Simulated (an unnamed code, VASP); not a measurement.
**Ge: VASP beside the unnamed code**

```
CELL_PARAMETERS angstrom
3.06164 0.00000 0.00000
-1.53082 2.65146 0.00000
0.00000 0.00000 10.00746
ATOMIC_POSITIONS crystal
Ge 0.00000 0.00000 0.00000
Ge 0.00000 0.00000 0.50000
Ge 0.33333 0.66667 0.25000
Ge 0.66667 0.33333 0.75000
```

Alike in both runs: task single point; functional PBE; k mesh 16 × 16 × 5; occupations fermi-dirac, width 0.1 eV; no spin polarisation.

|  | VASP | unnamed code |
| --- | --- | --- |
| version | VASP 6.6.1 | unnamed code |
| potentials or method | VASP PAW PBE potentials, release 64 (Ge_d) | plane waves (420 eV) with PAW, scalar-relativistic |
| plane-wave cutoff (eV) | 520 | 420 |
| valence electrons in the cell | 56 | 56 |

|  | VASP | unnamed code | unnamed code less VASP |
| --- | --- | --- | --- |
| pressure (GPa) | -1.9 | -2.3 | -0.41 |
| traceless stress, the component that is largest in VASP (GPa) | 0.59 | 0.58 | -0.005 |
